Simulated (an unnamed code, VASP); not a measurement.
# Two plane-wave programs on Be2CdO3

```xyz
6
Lattice="2.6645 -3.8704 0.0000 2.6645 3.8704 0.0000 0.0000 0.0000 2.7994" Properties=species:S:1:pos:R:3 pbc="T T T"
Be    2.6645   -1.1091    0.0000
Be    2.6645    1.1091    0.0000
Cd    0.0000    0.0000    0.0000
O     1.3322    1.9352    0.0000
O     1.3322   -1.9352    0.0000
O     2.6645    0.0000    1.3997
```

Change from the starting cell: species swapped into the ErB2Ir3 type (C2/m, No. 12).

Alike in both runs: functional PBE; k mesh 8 × 8 × 14; occupations gaussian, width 0.1 eV; no spin polarisation.

The unnamed code relaxed the structure, and its values are those at the end. VASP's run is a single point on that final structure, the one shown.

|  | VASP | unnamed code |
| --- | --- | --- |
| version | VASP 6.6.1 | unnamed code |
| potentials or method | VASP PAW PBE potentials, release 64 (Be, Cd, O) | scalar-relativistic, plane waves, PAW |
| plane-wave cutoff (eV) | 520 | 420 |
| valence electrons in the cell | 34 | 42 |

```tsv
	VASP	unnamed code	unnamed code less VASP
gap on the k mesh at the Fermi level (eV)	none	none	-
pressure (GPa)	0.6	0.0	-0.64
```

A gap of «none» marks a metal or a gap that the smearing closes. The functional is the same, so the differences come from potentials, cutoffs and numerics. VASP's potentials hold 34 valence electrons a cell and the unnamed code's 42, so a difference there can come from the potentials and not from the codes.

How long it took:

- unnamed code: 124 s of wall time on 1 thread of an Intel Xeon Platinum 8259CL (Skylake/Cascade Lake), started by `dft run input.yaml --threads 1 --pin off --max-ram 2560MiB --backend cpu --events-out ev --progress --plain --runs-dir out`.

Each time is that of a single run on a shared host, so it is rough. The unnamed code's time covers its whole relaxation, of 6 steps. The unnamed code was a development build.
